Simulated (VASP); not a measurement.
# Be2Co (Fmmm) in VASP: settings compared

The runs below take Be2Co through single point, with PBE, PBE+D3(BJ).

Program: VASP 6.6.1. These are calculated values, not measurements. Logs are shortened: lines on timing, memory, paths and dates and some standing lists are left out, and cuts for length are marked.

**1. The cell of the first run**

It takes space group Fmmm (No. 69, orthorhombic). The conventional cell has a = 2.677 Å, b = 3.839 Å, c = 10.665 Å, α = 90.00°, β = 90.00°, γ = 90.00°. Be (site symmetry mm2) has 4 Co at 2.20 to 2.60 Å and 10 Be at 2.27 to 2.68 Å within 2.9 Å. Within 2.9 Å of Co (site symmetry mmm) lie 8 Be at 2.20 to 2.60 Å and 6 Co at 2.34 to 2.68 Å.

**2. Single point, PBE, collinear spin, ferromagnetic start**

File INCAR:

```
SYSTEM = Be2Co
ALGO = Normal ; EDIFF = 1E-6
ENCUT = 600 ; GGA = PE
GGA_COMPAT = .FALSE. ; ISIF = 2
ISMEAR = 1 ; ISPIN = 2
ISYM = 0 ; LASPH = .TRUE.
LCHARG = .FALSE. ; LMAXMIX = 4
LORBIT = 11 ; LREAL = .FALSE.
LWAVE = .FALSE. ; MAGMOM = 0 0 1.19
NBANDS = 18 ; NELM = 200
PREC = Accurate ; SIGMA = 0.27211386245988
```

File KPOINTS:

```
k-points
0
G
  2 1 6
  0 0 0
```

File POSCAR:

```
Be2Co
1.0
    0.0000000000      1.9194920000      5.3325430000
    1.3384940000      0.0000000000      5.3325430000
    1.3384940000      1.9194920000      0.0000000000
Be Co
2 1
Direct
    0.3360580000      0.3360580000      0.6639420000
    0.6639420000      0.6639420000      0.3360580000
    0.0000000000      0.0000000000      0.0000000000
```

Potentials or basis: VASP PAW PBE potentials, release 64 (Be, Co).

Run with:

```console
> cat potpaw_PBE.64/Be/POTCAR potpaw_PBE.64/Co/POTCAR > POTCAR
> mpirun -np 1 vasp_std > vasp.out
```

OUTCAR:

```text
SYSTEM = Be2Co
   EDIFF = 1E-6
   ENCUT = 600
   GGA = PE
   ISIF = 2
   ISMEAR = 1
   ISPIN = 2
   ISYM = 0
   LASPH = .TRUE.
   LORBIT = 11
   LREAL = .FALSE.
   NELM = 200
   PREC = Accurate

 ion  position               nearest neighbor table
   1  0.336  0.336  0.664-   3 2.20   3 2.20   2 2.27   2 2.27   3 2.60   3 2.60
   2  0.664  0.664  0.336-   3 2.20   3 2.20   1 2.27   1 2.27   3 2.60   3 2.60
   3  0.000  0.000  0.000-   2 2.20   2 2.20   1 2.20   1 2.20   1 2.60   2 2.60   2 2.60   1 2.60

IMPORTANT INFORMATION: All symmetrisations will be switched off!
NOSYMM: (Re-)initialisation of all symmetry stuff for point group C_1.

----------------------------------------------------------------------------------------

                                     Primitive cell

  volume of cell :      27.4010

  direct lattice vectors                    reciprocal lattice vectors
     0.000000000  1.919492000  5.332543000    -0.373554159  0.260485587  0.093763895
     1.338494000  0.000000000  5.332543000     0.373554159 -0.260485587  0.093763895
     1.338494000  1.919492000  0.000000000     0.373554159  0.260485587 -0.093763895

  length of vectors
     5.667491895  5.497961535  2.340088829     0.464959265  0.464959265  0.464959265

  position of ions in fractional coordinates (direct lattice)
     0.336058000  0.336058000  0.663942000
     0.663942000  0.663942000  0.336058000
     0.000000000  0.000000000  0.000000000

  ion indices of the primitive-cell ions
   primitive index   ion index
                 1           1
                 2           2
                 3           3

----------------------------------------------------------------------------------------

 KPOINTS: k-points

Automatic generation of k-mesh.
 Grid dimensions read from file:
 generate k-points for:    2    1    6

 Generating k-lattice:

  Cartesian coordinates                     Fractional coordinates (reciprocal lattice)
    -0.186777079  0.130242793  0.046881947     0.500000000  0.000000000  0.000000000
     0.373554159 -0.260485587  0.093763895     0.000000000  1.000000000  0.000000000
     0.062259026  0.043414264 -0.015627316     0.000000000  0.000000000  0.166666667

  Length of vectors
     0.232479633  0.464959265  0.077493211

  Shift w.r.t. Gamma in fractional coordinates (k-lattice)
     0.000000000  0.000000000  0.000000000

 -----------------------------------------------------------------------------
|                                                                             |
|           W    W    AA    RRRRR   N    N  II  N    N   GGGG   !!!           |
|           W    W   A  A   R    R  NN   N  II  NN   N  G    G  !!!           |
|           W    W  A    A  R    R  N N  N  II  N N  N  G       !!!           |
[... 84 lines left out ...]
  volume of cell :       27.40
 maximum number of plane-waves:       935
 NGX is ok and might be reduce to    48

 number of electron      12.9999999 magnetization       1.6898415

 Free energy of the ion-electron system (eV)
  ---------------------------------------------------
  ext. energy  EPLUGINS =         0.00000000
  ---------------------------------------------------
  free energy    TOTEN  =       -14.40316464 eV

  energy without entropy =      -14.40102493  energy(sigma->0) =      -14.40245140

 E-fermi :   7.8073     XC(G=0): -11.5950

 val. band max:        7.7973635588   @ k =  -0.0000   0.0000   0.1667
 cond. band min:       7.8347162590   @ k =  -0.0000   0.0000   0.3333
 fundamental gap:      0.0373527002
 Fermi energy:         7.8072883378

 spin component 1

 k-point     1 :       0.0000    0.0000    0.0000
  band No.  band energies     occupation
      1      -2.2165      1.00000
      2       1.3568      1.00000
      3       2.6191      1.00000
      4       4.0235      1.00000
      5       4.8334      1.00000
      6       5.8632      1.00000
[... 144 lines left out ...]
      4       5.4079      1.00000
      5       5.5038      1.00000
      6       7.3286      1.01606
[... 10 lines left out ...]
     17      25.8571      0.00000
     18      26.5705      0.00000
 Fermi energy:         7.8072883378

 spin component 2

 k-point     1 :       0.0000    0.0000    0.0000
  band No.  band energies     occupation
      1      -2.0654      1.00000
      2       1.7381      1.00000
      3       2.6216      1.00000
      4       5.5202      1.00000
      5       5.9823      1.00000
      6       7.5377      1.02414
[... 145 lines left out ...]
      5       6.8370      1.00000
      6       9.1200     -0.00000
[... 10 lines left out ...]
     17      26.1135      0.00000
     18      26.7244      0.00000

------------------------ aborting loop because EDIFF is reached ----------------------------------------

  FORCE on cell =-STRESS in cart. coord.  units (eV):
  Direction    XX          YY          ZZ          XY          YZ          ZX
  --------------------------------------------------------------------------------------
  -------------------------------------------------------------------------------------
  Total        1.2865739     -0.3667966      0.2606112     -0.3986517     -0.3623193      0.4382806
  in kB       75.2277776    -21.4471097     15.2383043    -23.3097202    -21.1853184     25.6268773
  external PRESSURE =      23.0063241 kB  Pullay stress =       0.0000000 kB

 VOLUME and BASIS-vectors are now :
 -----------------------------------------------------------------------------
  energy-cutoff  :      600.00
  volume of cell :       27.40
      direct lattice vectors                 reciprocal lattice vectors
     0.000000000  1.919492000  5.332543000    -0.373554159  0.260485587  0.093763895
     1.338494000  0.000000000  5.332543000     0.373554159 -0.260485587  0.093763895
     1.338494000  1.919492000  0.000000000     0.373554159  0.260485587 -0.093763895

 POSITION                                       TOTAL-FORCE (eV/Angst)
 -----------------------------------------------------------------------------------
      1.33849      1.91949      3.58409         0.169151      0.073694     -0.572741
      1.33849      1.91949      7.08100        -0.169152     -0.073695      0.572742
      0.00000      0.00000      0.00000         0.000001      0.000001     -0.000001
 -----------------------------------------------------------------------------------
    total drift:                                0.000001      0.000001     -0.000001

  FREE ENERGIE OF THE ION-ELECTRON SYSTEM (eV)
  ---------------------------------------------------
  free  energy   TOTEN  =       -14.4031646424 eV

  energy  without entropy=      -14.4010249266  energy(sigma->0) =      -14.40245140

 total charge

# of ion       s       p       d       tot
------------------------------------------
    1        0.396   0.676   0.000   1.072
    2        0.396   0.676   0.000   1.072
    3        0.499   0.628   7.349   8.476
--------------------------------------------------
tot          1.292   1.980   7.349  10.621

 magnetization (x)

# of ion       s       p       d       tot
------------------------------------------
    1        0.001   0.023   0.000   0.024
    2        0.001   0.023   0.000   0.024
    3        0.002  -0.006   1.556   1.552
--------------------------------------------------
tot          0.004   0.039   1.556   1.599
```

Wall time 33 s (1 thread of Intel Xeon 8481C, shared host); peak memory 0.24 GiB.

What came out:

* Free energy: -14.4032 eV
* Pressure: 2.3 GPa
* Largest force: 0.602 eV/Å
* Net moment: 1.69 μB per cell
* Site moments: Be +0.02; Co +1.55 μB
* Valence electrons inside the program's atomic spheres: Be 1.07; Co 8.48

Forces on the atoms (eV/Å):
```
Be   0.169  0.074 -0.573
Be  -0.169 -0.074  0.573
Co   0.000  0.000  0.000
```

Stress tensor (GPa, compression positive):
```
 7.52 -2.33  2.56
-2.33 -2.14 -2.12
 2.56 -2.12  1.52
```

Levels at points of the mesh, in eV from the Fermi level:
Spin up:
```tsv
k point	band 4	band 5	band 6	band 7	band 8	band 9	band 10	band 11	band 12	band 13
(0.00, 0.00, 0.00)	-3.78	-2.97	-1.94	-1.55	-1.41	9.04	11.36	12.64	14.82	15.06
(0.50, 0.00, 0.00)	-3.27	-1.74	-1.64	-1.22	-0.61	3.82	4.67	7.02	12.10	12.13
(0.00, 0.00, 0.50)	-3.31	-1.69	-1.66	-1.36	-0.41	3.88	4.66	7.07	12.06	12.16
(0.50, 0.00, 0.50)	-2.40	-2.30	-0.48	2.00	3.27	4.30	4.70	6.04	6.26	7.90
```
Spin down:
```
           k point  band 1  band 2  band 3  band 4  band 5  band 6  band 7  band 8  band 9  band 10
(0.00, 0.00, 0.00)   -9.87   -6.07   -5.19   -2.29   -1.82   -0.27   -0.08    0.53    9.18    11.79
(0.50, 0.00, 0.00)   -4.67   -3.89   -3.18   -2.90   -1.75    0.15    0.58    0.80    4.60     4.85
(0.00, 0.00, 0.50)   -4.76   -3.75   -3.18   -2.95   -1.69   -0.05    0.64    0.81    4.61     4.82
(0.50, 0.00, 0.50)   -4.28   -3.38   -2.86   -1.36   -0.97    1.31    2.54    3.92    4.55     4.72
```

Caveat: the k points lie up to 1.36 Å⁻¹ apart, too coarse for converged energies, forces and pressures.

**3. Single point, PBE, collinear spin, ferromagnetic start**

File INCAR:

```
SYSTEM = Be2Co
PREC = Accurate
ENCUT = 600
EDIFF = 1E-6
ISMEAR = -5
SIGMA = 0.1
LREAL = .False.
LASPH = .True.
NELM = 200
ALGO = Normal
ISIF = 2
LWAVE = .False.
LCHARG = .False.
ISPIN = 2
MAGMOM = 0 0 1.19
LORBIT = 11
LMAXMIX = 4
GGA = PE
NBANDS = 18
GGA_COMPAT = .False.
```

File KPOINTS:

```
Automatic mesh
0
Gamma
  6 6 6
  0 0 0
```

POSCAR is that of step 2.

Potentials or basis: VASP PAW PBE potentials, release 64 (Be, Co).

Run with:

```console
> cat potpaw_PBE.64/Be/POTCAR potpaw_PBE.64/Co/POTCAR > POTCAR
> mpirun -np 1 vasp_std > vasp.out
```

OUTCAR:

```text
SYSTEM = Be2Co
   PREC = Accurate
   ENCUT = 600
   EDIFF = 1E-6
   ISMEAR = -5
   LREAL = .False.
   LASPH = .True.
   NELM = 200
   ISIF = 2
   ISPIN = 2
   LORBIT = 11
   GGA = PE

 ion  position               nearest neighbor table
   1  0.336  0.336  0.664-   3 2.20   3 2.20   2 2.27   2 2.27   3 2.60   3 2.60
   2  0.664  0.664  0.336-   3 2.20   3 2.20   1 2.27   1 2.27   3 2.60   3 2.60
   3  0.000  0.000  0.000-   2 2.20   2 2.20   1 2.20   1 2.20   1 2.60   2 2.60   2 2.60   1 2.60

  LATTYP: Found a face centered orthorhombic cell.
 ALAT       =     2.6769880000
 B/A-ratio  =     1.4340684381
 C/A-ratio  =     3.9839872274

  Lattice vectors:

 A1 = (   0.0000000000,   1.9194920000,   5.3325430000)
 A2 = (   1.3384940000,   0.0000000000,   5.3325430000)
 A3 = (   1.3384940000,   1.9194920000,   0.0000000000)

Analysis of symmetry for initial positions (statically):
=====================================================================
[... 1211 lines left out ...]

 [... further k-points ...]

------------------------ aborting loop because EDIFF is reached ----------------------------------------

  FORCE on cell =-STRESS in cart. coord.  units (eV):
  Direction    XX          YY          ZZ          XY          YZ          ZX
  --------------------------------------------------------------------------------------
  -------------------------------------------------------------------------------------
  Total        0.0781324     -0.3552878     -0.4578804      0.0000000      0.0000000      0.0000000
  in kB        4.5685122    -20.7741774    -26.7729087      0.0000000      0.0000000      0.0000000
  external PRESSURE =     -14.3261913 kB  Pullay stress =       0.0000000 kB

 VOLUME and BASIS-vectors are now :
 -----------------------------------------------------------------------------
  energy-cutoff  :      600.00
  volume of cell :       27.40
      direct lattice vectors                 reciprocal lattice vectors
     0.000000000  1.919492000  5.332543000    -0.373554159  0.260485587  0.093763895
     1.338494000  0.000000000  5.332543000     0.373554159 -0.260485587  0.093763895
     1.338494000  1.919492000  0.000000000     0.373554159  0.260485587 -0.093763895

 POSITION                                       TOTAL-FORCE (eV/Angst)
 -----------------------------------------------------------------------------------
      1.33849      1.91949      3.58409        -0.000000      0.000000      0.008366
      1.33849      1.91949      7.08100        -0.000000      0.000000     -0.008366
      0.00000      0.00000      0.00000         0.000000     -0.000000      0.000000
 -----------------------------------------------------------------------------------
    total drift:                                0.000000     -0.000000      0.000000

  FREE ENERGIE OF THE ION-ELECTRON SYSTEM (eV)
  ---------------------------------------------------
  free  energy   TOTEN  =       -14.6113002215 eV

  energy  without entropy=      -14.6113002215  energy(sigma->0) =      -14.61130022

 total charge

# of ion       s       p       d       tot
------------------------------------------
    1        0.408   0.647   0.000   1.055
    2        0.408   0.647   0.000   1.055
    3        0.509   0.608   7.398   8.515
--------------------------------------------------
tot          1.324   1.902   7.398  10.625

 magnetization (x)

# of ion       s       p       d       tot
------------------------------------------
    1       -0.002  -0.016   0.000  -0.018
    2       -0.002  -0.016   0.000  -0.018
    3        0.001  -0.014   0.868   0.856
--------------------------------------------------
tot         -0.003  -0.045   0.868   0.820
```

Run time: 73 s. Hardware: 1 thread of Intel Xeon 8481C, shared host; peak memory 0.26 GiB.

What came out:

```
Free energy                                           : -14.6113 eV
Pressure                                              : -1.4 GPa
Largest force                                         : 0.008 eV/Å
Net moment                                            : 0.80 μB per cell
Site moments                                          : Be -0.02; Co +0.86 μB
Valence electrons inside the program's atomic spheres : Be 1.05; Co 8.52
```

Forces on the atoms (eV/Å):
```
Be   0.000  0.000  0.008
Be   0.000  0.000 -0.008
Co   0.000  0.000  0.000
```

Stress tensor (GPa, compression positive):
```
 0.46  0.00  0.00
 0.00 -2.08  0.00
 0.00  0.00 -2.68
```

Caveat: the k points lie up to 0.49 Å⁻¹ apart; tetrahedron occupations give inexact forces and stress in metals.

**4. Single point, PBE+D3(BJ), collinear spin, ferromagnetic start**

File INCAR:

```
PREC = Accurate
ENCUT = 600
EDIFF = 1E-6
ISMEAR = 0
SIGMA = 0.1
LREAL = F
LASPH = T
NELM = 200
ALGO = Normal
ISIF = 2
LWAVE = F
LCHARG = T
ISPIN = 2
MAGMOM = 0 0 0.5
LORBIT = 11
LMAXMIX = 4
GGA = PE
IVDW = 12
LELF = T
LVHAR = T
NBANDS = 18
GGA_COMPAT = F
```

File KPOINTS:

```
Automatic mesh
0
Gamma
  5 5 5
```

POSCAR is that of step 3.

Potentials or basis: VASP PAW PBE potentials, release 64 (Be, Co).

Run with:

```console
> cat potpaw_PBE.64/Be/POTCAR potpaw_PBE.64/Co/POTCAR > POTCAR
> mpirun -np 1 vasp_std > vasp.out
```

OUTCAR:

```text
PREC = Accurate
   ENCUT = 600
   EDIFF = 1E-6
   ISMEAR = 0
   LREAL = F
   LASPH = T
   NELM = 200
   ISIF = 2
   ISPIN = 2
   LORBIT = 11
   GGA = PE
   IVDW = 12
 IVDW          = 12

 ion  position               nearest neighbor table
   1  0.336  0.336  0.664-   3 2.20   3 2.20   2 2.27   2 2.27   3 2.60   3 2.60
   2  0.664  0.664  0.336-   3 2.20   3 2.20   1 2.27   1 2.27   3 2.60   3 2.60
   3  0.000  0.000  0.000-   2 2.20   2 2.20   1 2.20   1 2.20   1 2.60   2 2.60   2 2.60   1 2.60

  LATTYP: Found a face centered orthorhombic cell.
 ALAT       =     2.6769880000
 B/A-ratio  =     1.4340684381
 C/A-ratio  =     3.9839872274

  Lattice vectors:

[... 1237 lines left out ...]
  volume of cell :       27.40
      direct lattice vectors                 reciprocal lattice vectors
     0.000000000  1.919492000  5.332543000    -0.373554159  0.260485587  0.093763895
     1.338494000  0.000000000  5.332543000     0.373554159 -0.260485587  0.093763895
     1.338494000  1.919492000  0.000000000     0.373554159  0.260485587 -0.093763895

 POSITION                                       TOTAL-FORCE (eV/Angst)
 -----------------------------------------------------------------------------------
      1.33849      1.91949      3.58409         0.000000      0.000000      0.239228
      1.33849      1.91949      7.08100         0.000000      0.000000     -0.239228
      0.00000      0.00000      0.00000        -0.000000     -0.000000     -0.000000
 -----------------------------------------------------------------------------------
    total drift:                                0.000000     -0.000000      0.000000

  FREE ENERGIE OF THE ION-ELECTRON SYSTEM (eV)
  ---------------------------------------------------
  free  energy   TOTEN  =       -15.6266908023 eV

  energy  without entropy=      -15.6086543442  energy(sigma->0) =      -15.61767257

 total charge

# of ion       s       p       d       tot
------------------------------------------
    1        0.405   0.649   0.000   1.053
    2        0.405   0.649   0.000   1.053
    3        0.505   0.597   7.422   8.524
--------------------------------------------------
tot          1.314   1.894   7.422  10.631

 magnetization (x)

# of ion       s       p       d       tot
------------------------------------------
    1       -0.000  -0.000   0.000  -0.000
    2       -0.000  -0.000   0.000  -0.000
    3       -0.000  -0.000  -0.003  -0.003
--------------------------------------------------
tot         -0.000  -0.000  -0.003  -0.003
```

OSZICAR:

```text
N       E                     dE             d eps       ncg     rms          rms(c)
DAV:   1     0.445894509411E+02    0.44589E+02   -0.55608E+03  1976   0.790E+02
DAV:   2    -0.141402681824E+02   -0.58730E+02   -0.51588E+02  2064   0.173E+02
DAV:   3    -0.172560857238E+02   -0.31158E+01   -0.30137E+01  2444   0.424E+01
[... 38 lines left out ...]
DAV:  42    -0.145353988120E+02   -0.60910E-05   -0.70378E-06  1068   0.230E-02    0.438E-02
DAV:  43    -0.145353873388E+02    0.11473E-04   -0.97968E-06  1564   0.269E-02    0.309E-02
DAV:  44    -0.145353833884E+02    0.39504E-05   -0.15378E-06  1054   0.932E-03    0.238E-02
DAV:  45    -0.145353815327E+02    0.18557E-05   -0.15254E-06  1164   0.862E-03    0.181E-02
DAV:  46    -0.145353793760E+02    0.21567E-05   -0.41155E-06  1512   0.157E-02    0.954E-03
DAV:  47    -0.145353801912E+02   -0.81526E-06   -0.13116E-06  1046   0.843E-03
   1 F= -.15626691E+02 E0= -.15617673E+02  d E =-.180365E-01  mag=    -0.0019
```

stdout:

```text
POSCAR found type information on POSCAR BeCo
 POSCAR found :  2 types and       3 ions
 scaLAPACK will be used
 LDA part: xc-table for (Slater+PW92), standard interpolation
 POSCAR, INCAR and KPOINTS ok, starting setup
 FFT: planning ... GRIDC
 FFT: planning ... GRID_SOFT
 FFT: planning ... GRID
 WAVECAR not read
 entering main loop
```

Wall time 3.9 min (1 thread of Intel Xeon Platinum 8259CL at 2.50GHz (Skylake/Cascade Lake), shared host); peak memory 0.26 GiB.

What came out:

* Free energy: -15.6267 eV
* Pressure: -9.3 GPa
* Largest force: 0.239 eV/Å
* Net moment: 0.00 μB per cell
* Valence electrons inside the program's atomic spheres: Be 1.05; Co 8.52
* Dispersion energy per atom: -0.364 eV

Forces in eV/Å, atoms in the order of the input:
```
Be   0.000  0.000  0.239
Be   0.000  0.000 -0.239
Co   0.000  0.000  0.000
```

Stress tensor (GPa, compression positive):
```
 -7.49   0.00   0.00
  0.00  -9.02   0.00
  0.00   0.00 -11.48
```

Levels at points of the mesh, in eV from the Fermi level:
Spin up:
| k point | band 2 | band 3 | band 4 | band 5 | band 6 | band 7 | band 8 | band 9 | band 10 | band 11 |
| --- | --- | --- | --- | --- | --- | --- | --- | --- | --- | --- |
| (0.00, 0.00, 0.00) | -6.37 | -5.41 | -2.68 | -2.25 | -0.69 | -0.58 | -0.11 | 8.79 | 11.48 | 12.25 |
Spin down:
```
           k point  band 3  band 4  band 5  band 6  band 7  band 8  band 9  band 10
(0.00, 0.00, 0.00)   -5.41   -2.68   -2.25   -0.69   -0.58   -0.11    8.79    11.48
```

Caveat: the k points lie up to 0.58 Å⁻¹ apart.

(Continued in part 2 of 2.)
